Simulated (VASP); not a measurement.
# Be4Ge3Pt (P-43m) in VASP: single point with revPBE

Aim: the single point of Be4Ge3Pt with revPBE.

Everything below comes from runs of VASP 6.6.1. Logs are shortened: lines on timing, memory, paths and dates and some standing lists are left out, and cuts for length are marked.

## 1. The cell of the first run

The structure is cubic, space group P-43m (No. 215). Conventional cell: a = 4.993 Å, b = 4.993 Å, c = 4.993 Å, α = 90.00°, β = 90.00°, γ = 90.00°. Within 3.1 Å of Be (site symmetry 3m) lie 3 Be at 2.35 Å and 3 Ge at 2.50 Å and 1 Pt at 2.89 Å. Ge (site symmetry -42m) has 2 Pt at 2.50 Å and 4 Be at 2.50 Å within 3.3 Å. Within 3.3 Å of Pt (site symmetry -43m) lie 6 Ge at 2.50 Å and 4 Be at 2.89 Å.

## 2. Single point, revPBE

INCAR reads:

```
SYSTEM = Be4Ge3Pt
PREC = Accurate ; ENCUT = 600
EDIFF = 1E-6 ; ISMEAR = -1
SIGMA = 0.1 ; LREAL = .False.
LASPH = .True. ; NELM = 120
ALGO = Normal ; ISIF = 2
LWAVE = .False. ; LCHARG = .True.
GGA = RE ; LELF = .True.
LVHAR = .True. ; NBANDS = 40
GGA_COMPAT = .False.
```

KPOINTS reads:

```
Automatic mesh
0
Gamma
  8 8 8
  0 0 0
```

POSCAR reads:

```
Be4Ge3Pt
1.0
    4.9926981168      0.0000000000      0.0000000000
    0.0000000000      4.9926981168      0.0000000000
    0.0000000000      0.0000000000      4.9926981168
Be Ge Pt
4 3 1
Direct
    0.3338192430      0.3338192430      0.3338192430
    0.3338192430      0.6661807570      0.6661807570
    0.6661807570      0.6661807570      0.3338192430
    0.6661807570      0.3338192430      0.6661807570
    0.5000000000      0.0000000000      0.0000000000
    0.0000000000      0.5000000000      0.0000000000
    0.0000000000      0.0000000000      0.5000000000
    0.0000000000      0.0000000000      0.0000000000
```

Potentials or basis: VASP PAW PBE potentials, release 64 (Be, Ge_d, Pt).

Run with:

```console
cat potpaw_PBE.64/Be/POTCAR potpaw_PBE.64/Ge_d/POTCAR potpaw_PBE.64/Pt/POTCAR > POTCAR
mpirun -np 1 vasp_std > vasp.out
```

OUTCAR:

```text
SYSTEM = Be4Ge3Pt
   PREC = Accurate
   ENCUT = 600
   EDIFF = 1E-6
   ISMEAR = -1
   LREAL = .False.
   LASPH = .True.
   NELM = 120
   ISIF = 2
   GGA = RE

 ion  position               nearest neighbor table
   1  0.334  0.334  0.334-   2 2.35   3 2.35   4 2.35   5 2.50   6 2.50   7 2.50   8 2.89
   2  0.334  0.666  0.666-   1 2.35   3 2.35   4 2.35   5 2.50   6 2.50   7 2.50   8 2.89
   3  0.666  0.666  0.334-   1 2.35   2 2.35   4 2.35   5 2.50   6 2.50   7 2.50   8 2.89
   4  0.666  0.334  0.666-   1 2.35   2 2.35   3 2.35   5 2.50   6 2.50   7 2.50   8 2.89
   5  0.500  0.000  0.000-   8 2.50   8 2.50   3 2.50   4 2.50   1 2.50   2 2.50
   6  0.000  0.500  0.000-   8 2.50   8 2.50   3 2.50   4 2.50   1 2.50   2 2.50
   7  0.000  0.000  0.500-   8 2.50   8 2.50   3 2.50   4 2.50   1 2.50   2 2.50
   8  0.000  0.000  0.000-   5 2.50   6 2.50   7 2.50   7 2.50   6 2.50   5 2.50   3 2.89   4 2.89
                             1 2.89   2 2.89

  LATTYP: Found a simple cubic cell.
 ALAT       =     4.9926981168

  Lattice vectors:

 A1 = (   4.9926981168,   0.0000000000,   0.0000000000)
 A2 = (   0.0000000000,   4.9926981168,   0.0000000000)
 A3 = (   0.0000000000,   0.0000000000,   4.9926981168)

Analysis of symmetry for initial positions (statically):
=====================================================================
 Subroutine PRICEL returns:
 Original cell was already a primitive cell.

 Routine SETGRP: Setting up the symmetry group for a
 simple cubic supercell.

 Subroutine GETGRP returns: Found 24 space group operations
 (whereof 24 operations were pure point group operations)
 out of a pool of 48 trial point group operations.

The static configuration has the point symmetry T_d .

Analysis of symmetry for dynamics (positions and initial velocities):
=====================================================================
 Subroutine PRICEL returns:
 Original cell was already a primitive cell.

 Routine SETGRP: Setting up the symmetry group for a
 simple cubic supercell.

 Subroutine GETGRP returns: Found 24 space group operations
 (whereof 24 operations were pure point group operations)
 out of a pool of 48 trial point group operations.

The dynamic configuration has the point symmetry T_d .

 Subroutine INISYM returns: Found 24 space group operations
 (whereof 24 operations are pure point group operations),
 and found     1 'primitive' translations

----------------------------------------------------------------------------------------

                                     Primitive cell

  volume of cell :     124.4532

  direct lattice vectors                    reciprocal lattice vectors
     4.992698117  0.000000000  0.000000000     0.200292502  0.000000000  0.000000000
     0.000000000  4.992698117  0.000000000     0.000000000  0.200292502  0.000000000
     0.000000000  0.000000000  4.992698117     0.000000000  0.000000000  0.200292502

  length of vectors
     4.992698117  4.992698117  4.992698117     0.200292502  0.200292502  0.200292502

  position of ions in fractional coordinates (direct lattice)
     0.333819243  0.333819243  0.333819243
     0.333819243  0.666180757  0.666180757
     0.666180757  0.666180757  0.333819243
     0.666180757  0.333819243  0.666180757
     0.500000000  0.000000000  0.000000000
     0.000000000  0.500000000  0.000000000
     0.000000000  0.000000000  0.500000000
     0.000000000  0.000000000  0.000000000

  ion indices of the primitive-cell ions
   primitive index   ion index
                 1           1
                 2           2
                 3           3
                 4           4
                 5           5
                 6           6
                 7           7
                 8           8

----------------------------------------------------------------------------------------

 KPOINTS: Automatic mesh

Automatic generation of k-mesh.
 Grid dimensions read from file:
 generate k-points for:    8    8    8

 Generating k-lattice:

  Cartesian coordinates                     Fractional coordinates (reciprocal lattice)
     0.025036563  0.000000000  0.000000000     0.125000000  0.000000000  0.000000000
     0.000000000  0.025036563  0.000000000     0.000000000  0.125000000  0.000000000
     0.000000000  0.000000000  0.025036563     0.000000000  0.000000000  0.125000000

  Length of vectors
     0.025036563  0.025036563  0.025036563

  Shift w.r.t. Gamma in fractional coordinates (k-lattice)
     0.000000000  0.000000000  0.000000000

 Subroutine IBZKPT returns following result:
 ===========================================

 Found     35 irreducible k-points:

 Following reciprocal coordinates:
            Coordinates               Weight
  0.000000  0.000000  0.000000      1.000000
  0.125000  0.000000  0.000000      6.000000
  0.250000  0.000000  0.000000      6.000000
  0.375000  0.000000  0.000000      6.000000
  0.500000  0.000000  0.000000      3.000000
  0.125000  0.125000  0.000000     12.000000
[... 16 lines left out ...]
  0.375000  0.375000  0.125000     24.000000
  0.500000  0.375000  0.125000     24.000000
 [... further k-points ...]
   k-points           NKPTS =     35   k-points in BZ     NKDIM =     35   number of bands    NBANDS=     40
   number of dos      NEDOS =    301   number of ions     NIONS =      8
   total plane-waves  NPLWV =  64000
   dimension x,y,z NGX =    40 NGY =   40 NGZ =   40
   dimension x,y,z NGXF=    80 NGYF=   80 NGZF=   80
   ions per type =               4   3   1
   NGX,Y,Z   is equivalent  to a cutoff of  13.32, 13.32, 13.32 a.u.
   NGXF,Y,Z  is equivalent  to a cutoff of  26.64, 26.64, 26.64 a.u.
 SYSTEM =  Be4Ge3Pt
   PREC   = accura    normal or accurate (medium, high low for compatibility)
   ISTART =      0    job   : 0-new  1-cont  2-samecut
   ICHARG =      2    charge: 1-file 2-atom 10-const
   ISPIN  =      1    spin polarized calculation?
   LNONCOLLINEAR =      F non collinear calculations
   LSORBIT =      F    spin-orbit coupling
   LASPH  =      T    aspherical Exc in radial PAW
   ENCUT  =  600.0 eV  44.10 Ry    6.64 a.u.   9.97  9.97  9.97*2*pi/ulx,y,z
   NELM   =    120;   NELMIN=  2; NELMDL= -5     # of ELM steps
   EDIFF  = 0.1E-05   stopping-criterion for ELM
   LREAL  =      F    real-space projection
[... 7 lines left out ...]
   TEBEG  =    0.0;   TEEND  =   0.0 temperature during run
   PSTRESS=    0.0 pullay stress
   NELECT =      60.0000    total number of electrons
   NUPDOWN=      -1.0000    fix difference up-down
   EMIN   =  10.00;   EMAX   =-10.00  energy-range for DOS
   EFERMI =   0.00;   METHOD = LEGACY
   ISMEAR =    -1;   SIGMA  =   0.10  broadening in eV -4-tet -1-fermi 0-gaus
   EFERMI_NEDOS =   21; number of points for ismear=-14 and -15
   IALGO  =     38    algorithm
   IMIX   =      4    mixing-type and parameters
     AMIX     =   0.40;   BMIX     =  1.00
     AMIX_MAG =   1.60;   BMIX_MAG =  1.00
  volume/ion in A,a.u.               =      15.56       104.98
  Fermi-wavevector in a.u.,A,eV,Ry     =   1.283680  2.425803 22.420130  1.647833
  Thomas-Fermi vector in A             =   2.415918
   LORBIT       =      0    0 simple, 1 ext, 2 COOP (PROOUT), +10 PAW based schemes
   GGA     = RE    functional components
   LHFCALC =     F    Hartree Fock is set to
   AEXX    =    0.0000 exact exchange contribution
   IVDW    =     0    specifies the selected vdW correction
   LEPSILON=     F    determine dielectric tensor
   LRPA    =     F    only Hartree local field effects (RPA)
 non-spin polarized calculation
  energy-cutoff  :      600.00
  volume of cell :      124.45
 maximum number of plane-waves:      4224
 NGX is ok and might be reduce to    40

 number of electron      59.9999965 magnetization

 Free energy of the ion-electron system (eV)
  ---------------------------------------------------
  ext. energy  EPLUGINS =         0.00000000
  ---------------------------------------------------
  free energy    TOTEN  =       -28.26989311 eV

  energy without entropy =      -28.14488447  energy(sigma->0) =      -28.20738879

 E-fermi :   5.5649     XC(G=0): -10.4357

 val. band max:        5.5452267611   @ k =   0.3750   0.2500   0.0000
 cond. band min:       5.5693939834   @ k =   0.3750   0.2500   0.2500
 fundamental gap:      0.0241672223
 Fermi energy:         5.5649082478

 k-point     1 :       0.0000    0.0000    0.0000
  band No.  band energies     occupation
      1     -18.9070      2.00000
      2     -18.8944      2.00000
      3     -18.8944      2.00000
      4     -18.8716      2.00000
      5     -18.8716      2.00000
      6     -18.8716      2.00000
[... 32 lines left out ...]
     39       9.0552      0.00000
     40      11.3851      0.00000

 k-point     2 :       0.1250    0.0000    0.0000
  band No.  band energies     occupation
      1     -18.9059      2.00000
      2     -18.8944      2.00000
      3     -18.8930      2.00000
      4     -18.8715      2.00000
      5     -18.8701      2.00000
      6     -18.8701      2.00000
[... 32 lines left out ...]
     39       9.0120      0.00000
     40      10.9708      0.00000

 k-point     3 :       0.2500    0.0000    0.0000
  band No.  band energies     occupation
      1     -18.9040      2.00000
      2     -18.8943      2.00000
      3     -18.8888      2.00000
      4     -18.8711      2.00000
      5     -18.8660      2.00000
      6     -18.8660      2.00000
[... 32 lines left out ...]
     39       9.8729      0.00000
     40      11.2310      0.00000

 k-point     4 :       0.3750    0.0000    0.0000
  band No.  band energies     occupation
      1     -18.9030      2.00000
      2     -18.8943      2.00000
      3     -18.8837      2.00000
      4     -18.8708      2.00000
      5     -18.8600      2.00000
      6     -18.8600      2.00000
[... 32 lines left out ...]
     39      11.4497      0.00000
     40      12.0275      0.00000
[... 772 lines left out ...]
     39      11.6030      0.00000
     40      12.3610      0.00000

 k-point    23 :       0.3750    0.3750    0.1250
  band No.  band energies     occupation
      1     -18.8964      2.00000
      2     -18.8846      2.00000
      3     -18.8837      2.00000
      4     -18.8602      2.00000
      5     -18.8575      2.00000
      6     -18.8557      2.00000
[... 32 lines left out ...]
     39      11.4744      0.00000
     40      12.1780      0.00000

 k-point    24 :       0.5000    0.3750    0.1250
  band No.  band energies     occupation
      1     -18.8962      2.00000
      2     -18.8842      2.00000
      3     -18.8819      2.00000
      4     -18.8591      2.00000
      5     -18.8541      2.00000
      6     -18.8533      2.00000
[... 32 lines left out ...]
     39      11.6849      0.00000
     40      12.3282      0.00000

 [... further k-points ...]
[... 5 lines left out ...]
  --------------------------------------------------------------------------------------
  -------------------------------------------------------------------------------------
  Total        1.2295206      1.2295206      1.2295206     -0.0000000     -0.0000000      0.0000000
  in kB       15.8285252     15.8285252     15.8285252     -0.0000000     -0.0000000      0.0000000
  external PRESSURE =      15.8285252 kB  Pullay stress =       0.0000000 kB

 VOLUME and BASIS-vectors are now :
 -----------------------------------------------------------------------------
  energy-cutoff  :      600.00
  volume of cell :      124.45
      direct lattice vectors                 reciprocal lattice vectors
     4.992698117  0.000000000  0.000000000     0.200292502  0.000000000  0.000000000
     0.000000000  4.992698117  0.000000000     0.000000000  0.200292502  0.000000000
     0.000000000  0.000000000  4.992698117     0.000000000  0.000000000  0.200292502

 POSITION                                       TOTAL-FORCE (eV/Angst)
 -----------------------------------------------------------------------------------
      1.66666      1.66666      1.66666         0.002535      0.002535      0.002535
      1.66666      3.32604      3.32604         0.002535     -0.002535     -0.002535
      3.32604      3.32604      1.66666        -0.002535     -0.002535      0.002535
      3.32604      1.66666      3.32604        -0.002535      0.002535     -0.002535
      2.49635      0.00000      0.00000         0.000000      0.000000      0.000000
      0.00000      2.49635      0.00000         0.000000      0.000000      0.000000
      0.00000      0.00000      2.49635         0.000000      0.000000      0.000000
      0.00000      0.00000      0.00000         0.000000      0.000000      0.000000
 -----------------------------------------------------------------------------------
    total drift:                                0.000000      0.000000     -0.000000

  FREE ENERGIE OF THE ION-ELECTRON SYSTEM (eV)
  ---------------------------------------------------
  free  energy   TOTEN  =       -28.2698931113 eV

  energy  without entropy=      -28.1448844654  energy(sigma->0) =      -28.20738879
```

Wall time 3.9 min (1 thread of Intel Xeon 8481C, shared host); peak memory 0.37 GiB.

What came out:

* Free energy: -28.2699 eV
* Pressure: 1.6 GPa
* Largest force: 0.004 eV/Å
* Band gap on the k mesh: zero (bands 30 and 31 overlap by 2.70 eV)

Forces on the atoms (eV/Å):
```
Be   0.003  0.003  0.003
Be   0.003 -0.003 -0.003
Be  -0.003 -0.003  0.003
Be  -0.003  0.003 -0.003
Ge   0.000  0.000  0.000
Ge   0.000  0.000  0.000
Ge   0.000  0.000  0.000
Pt   0.000  0.000  0.000
```

Caveat: the PAW data sets were made with another functional, which shifts forces and pressure a little; spin-orbit coupling is left out, which moves the levels of the heavy elements.

The gap in the log of VASP goes by the Fermi energy; the results here count the filled bands.